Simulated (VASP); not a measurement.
# Pt (Fm-3m) in VASP: relaxation of cell and atoms with LDA

Aim: the relaxation of cell and atoms of Pt with LDA.

Program: VASP 6.6.1. These are calculated values, not measurements. Logs are shortened: lines on timing, memory, paths and dates and some standing lists are left out, and cuts for length are marked.

**1. The cell of the first run**

The structure is cubic, space group Fm-3m (No. 225). The conventional cell has a = 3.920 Å, b = 3.920 Å, c = 3.920 Å, α = 90.00°, β = 90.00°, γ = 90.00°. Pt (site symmetry m-3m) has 12 Pt at 2.77 Å within 3.7 Å.

**2. Relaxation of cell and atoms, LDA**

Contents of INCAR:

```
SYSTEM = Pt
PREC = Accurate
ENCUT = 500
EDIFF = 1E-7
ISMEAR = 0
SIGMA = 0.1
LREAL = .FALSE.
LASPH = .TRUE.
NELM = 120
ALGO = Normal
ISIF = 3
LWAVE = .FALSE.
LCHARG = .FALSE.
IBRION = 2
NSW = 100
EDIFFG = -0.002
GGA_COMPAT = .FALSE.
NELMIN = 4
```

Contents of KPOINTS:

```
regular mesh
0
G
  18 18 18
  0 0 0
```

Contents of POSCAR:

```
Pt
1.0
    0.0000000000      1.9600000000      1.9600000000
    1.9600000000      0.0000000000      1.9600000000
    1.9600000000      1.9600000000      0.0000000000
Pt
1
Direct
    0.0000000000      0.0000000000      0.0000000000
```

Potentials or basis: VASP PAW LDA potentials, release 64 (Pt).

On the command line:

```sh
$ cat potpaw_LDA.64/Pt/POTCAR > POTCAR
$ mpirun -np 1 vasp_std > vasp.out
```

OUTCAR:

```text
SYSTEM = Pt
   PREC = Accurate
   ENCUT = 500
   EDIFF = 1E-7
   ISMEAR = 0
   LREAL = .FALSE.
   LASPH = .TRUE.
   NELM = 120
   ISIF = 3
   IBRION = 2
   NSW = 100
   EDIFFG = -0.002
   NELMIN = 4

 ion  position               nearest neighbor table
   1  0.000  0.000  0.000-

  LATTYP: Found a face centered cubic cell.
 ALAT       =     3.9200000000

  Lattice vectors:

 A1 = (   0.0000000000,   1.9600000000,   1.9600000000)
 A2 = (   1.9600000000,   0.0000000000,   1.9600000000)
 A3 = (   1.9600000000,   1.9600000000,   0.0000000000)

Analysis of symmetry for initial positions (statically):
=====================================================================
 Subroutine PRICEL returns:
 Original cell was already a primitive cell.

 Routine SETGRP: Setting up the symmetry group for a
 face centered cubic supercell.

 Subroutine GETGRP returns: Found 48 space group operations
 (whereof 48 operations were pure point group operations)
 out of a pool of 48 trial point group operations.

The static configuration has the point symmetry O_h .

Analysis of symmetry for dynamics (positions and initial velocities):
=====================================================================
 Subroutine PRICEL returns:
 Original cell was already a primitive cell.

 Routine SETGRP: Setting up the symmetry group for a
 face centered cubic supercell.

 Subroutine GETGRP returns: Found 48 space group operations
 (whereof 48 operations were pure point group operations)
 out of a pool of 48 trial point group operations.

The dynamic configuration has the point symmetry O_h .

 Subroutine INISYM returns: Found 48 space group operations
 (whereof 48 operations are pure point group operations),
 and found     1 'primitive' translations

----------------------------------------------------------------------------------------

                                     Primitive cell

  volume of cell :      15.0591

  direct lattice vectors                    reciprocal lattice vectors
     0.000000000  1.960000000  1.960000000    -0.255102041  0.255102041  0.255102041
     1.960000000  0.000000000  1.960000000     0.255102041 -0.255102041  0.255102041
     1.960000000  1.960000000  0.000000000     0.255102041  0.255102041 -0.255102041

  length of vectors
     2.771858582  2.771858582  2.771858582     0.441849696  0.441849696  0.441849696

  position of ions in fractional coordinates (direct lattice)
     0.000000000  0.000000000  0.000000000

  ion indices of the primitive-cell ions
   primitive index   ion index
                 1           1

[... 91 lines left out ...]
     AMIX_MAG =   1.60;   BMIX_MAG =  1.00
  volume/ion in A,a.u.               =      15.06       101.62
  Fermi-wavevector in a.u.,A,eV,Ry     =   1.428265  2.699029 27.755077  2.039941
  Thomas-Fermi vector in A             =   2.548345
   LORBIT       =      0    0 simple, 1 ext, 2 COOP (PROOUT), +10 PAW based schemes
   GGA     = CA    functional components
   LHFCALC =     F    Hartree Fock is set to
   AEXX    =    0.0000 exact exchange contribution
   IVDW    =     0    specifies the selected vdW correction
   LEPSILON=     F    determine dielectric tensor
   LRPA    =     F    only Hartree local field effects (RPA)
 conjugate gradient relaxation of ions
 non-spin polarized calculation
 Gauss-broadening in eV      SIGMA  =   0.10
  energy-cutoff  :      500.00
  volume of cell :       15.06
 maximum number of plane-waves:       392
   NGX = 11   NGY = 11   NGZ = 11

--------------------------------------- Ionic step        1  -------------------------------------------

 number of electron      10.0000001 magnetization

 Free energy of the ion-electron system (eV)
  ---------------------------------------------------
  ext. energy  EPLUGINS =         0.00000000
  ---------------------------------------------------
  free energy    TOTEN  =        -7.50300360 eV

  energy without entropy =       -7.49234856  energy(sigma->0) =       -7.49767608

------------------------ aborting loop because EDIFF is reached ----------------------------------------

  FORCE on cell =-STRESS in cart. coord.  units (eV):
  Direction    XX          YY          ZZ          XY          YZ          ZX
  --------------------------------------------------------------------------------------
  -------------------------------------------------------------------------------------
  Total       -0.4849705     -0.4849705     -0.4849705     -0.0000000      0.0000000     -0.0000000
  in kB      -51.5973895    -51.5973895    -51.5973895     -0.0000000      0.0000000     -0.0000000
  external PRESSURE =     -51.5973895 kB  Pullay stress =       0.0000000 kB
[... 92 lines left out ...]
--------------------------------------- Ionic step        4  -------------------------------------------

 number of electron      10.0000000 magnetization

 Free energy of the ion-electron system (eV)
  ---------------------------------------------------
  ext. energy  EPLUGINS =         0.00000000
  ---------------------------------------------------
  free energy    TOTEN  =        -7.50733817 eV

  energy without entropy =       -7.49698643  energy(sigma->0) =       -7.50216230

 E-fermi :  11.5186     XC(G=0): -13.7988

 val. band max:       11.5138024696   @ k =  -0.3333   0.3889   0.1111
 cond. band min:      11.5313399399   @ k =   0.3889   0.2222   0.0000
 fundamental gap:      0.0175374703
 Fermi energy:        11.5185710224

 k-point     1 :       0.0000    0.0000    0.0000
  band No.  band energies     occupation
      1       1.0536      2.00000
      2       7.5757      2.00000
      3       7.5757      2.00000
      4       7.5757      2.00000
      5       9.8373      2.00000
      6       9.8373      2.00000
      7      26.0811      0.00000
      8      31.1108      0.00000
      9      31.1108      0.00000
[... 265 lines left out ...]
 k-point    24 :      -0.2222    0.0556    0.0000
  band No.  band energies     occupation
      1       3.1301      2.00000
      2       7.0716      2.00000
      3       7.9867      2.00000
      4       8.0555      2.00000
      5       9.6239      2.00000
      6      10.3328      2.00000
      7      25.2932      0.00000
      8      28.1042      0.00000
      9      32.7364      0.00000

 [... further k-points ...]

------------------------ aborting loop because EDIFF is reached ----------------------------------------

  FORCE on cell =-STRESS in cart. coord.  units (eV):
  Direction    XX          YY          ZZ          XY          YZ          ZX
  --------------------------------------------------------------------------------------
  -------------------------------------------------------------------------------------
  Total       -0.0010867     -0.0010867     -0.0010867      0.0000000      0.0000000     -0.0000000
  in kB       -0.1176795     -0.1176795     -0.1176795      0.0000000      0.0000000     -0.0000000
  external PRESSURE =      -0.1176795 kB  Pullay stress =       0.0000000 kB
[... 16 lines left out ...]
  FREE ENERGIE OF THE ION-ELECTRON SYSTEM (eV)
  ---------------------------------------------------
  free  energy   TOTEN  =        -7.5073381673 eV

  energy  without entropy=       -7.4969864345  energy(sigma->0) =       -7.50216230

 reached required accuracy - stopping structural energy minimisation
```

OSZICAR:

```text
N       E                     dE             d eps       ncg     rms          rms(c)
DAV:   1     0.341305988408E+02    0.34131E+02   -0.53711E+03  3678   0.995E+02
DAV:   2    -0.752272384356E+01   -0.41653E+02   -0.39818E+02  3668   0.183E+02
[... 27 lines left out ...]
   3 F= -.75073362E+01 E0= -.75021573E+01  d E =-.433260E-02
       N       E                     dE             d eps       ncg     rms          rms(c)
DAV:   1    -0.750734858919E+01   -0.12389E-04   -0.24482E-04  3565   0.169E-01    0.232E-02
DAV:   2    -0.750733866111E+01    0.99281E-05   -0.30045E-05  3528   0.491E-02    0.923E-03
DAV:   3    -0.750733813073E+01    0.53038E-06   -0.27278E-06  3640   0.138E-02    0.482E-03
DAV:   4    -0.750733816727E+01   -0.36539E-07   -0.11141E-07  3470   0.253E-03
   4 F= -.75073382E+01 E0= -.75021623E+01  d E =-.433457E-02
```

CONTCAR:

```text
Pt
   1.00000000000000
     0.0000000000000000    1.9484990006541367    1.9484990006541367
     1.9484990006541367    0.0000000000000000    1.9484990006541367
     1.9484990006541367    1.9484990006541367   -0.0000000000000000
  Pt
     1
Direct
     1.0000000000000000    0.0000000000000000    1.0000000000000000

  0.00000000E+00  0.00000000E+00  0.00000000E+00
```

It took 57 s on 1 thread of Intel Xeon (Emerald Rapids), shared host; peak memory 0.15 GiB.

What came out:

```
Free energy                           : -7.5073 eV
Relaxed volume                        : 14.80 Å³/atom
Relaxed cell                          : a = 2.756 Å, b = 2.756 Å, c = 2.756 Å, α = 60.00°, β = 60.00°, γ = 60.00°
Space group after relaxing (to 0.1 Å) : Fm-3m (No. 225)
Energy gained by relaxing             : 4.3 meV/atom
Ionic steps                           : 4
Pressure after relaxing               : 0.0 GPa
Band gap on the k mesh                : zero (bands 5 and 6 overlap by 2.30 eV)
```

Step by step:
```csv
step,energy change (eV),largest force (eV/Å),pressure (GPa),volume (Å³)
1,0.0000,0.0000,-5.16,15.06
2,0.0384,0.0000,18.87,14.03
3,-0.0043,0.0000,-0.12,14.80
4,-0.0043,0.0000,-0.01,14.80
```

Final structure:
```yaml
crystal:
  lattice:
    - [0.00000, 1.94850, 1.94850]
    - [1.94850, 0.00000, 1.94850]
    - [1.94850, 1.94850, 0.00000]
  atoms:
    - { symbol: Pt, position: [0.00000, 0.00000, 0.00000] }
```

Levels at points of the mesh, in eV from the Fermi level:
```
           k point  band 2  band 3  band 4  band 5  band 6  band 7  band 8  band 9
(0.00, 0.00, 0.00)   -3.94   -3.94   -3.94   -1.68   -1.68   14.56   19.59   19.59
(0.50, 0.00, 0.00)   -4.00   -4.00   -0.56    0.04    0.04    5.97   14.14   19.02
(0.50, 0.50, 0.00)   -6.86    0.03    0.51    0.51    1.72    9.07   11.39   11.39
```

Caveat: spin-orbit coupling is left out, which moves the levels of the heavy elements.
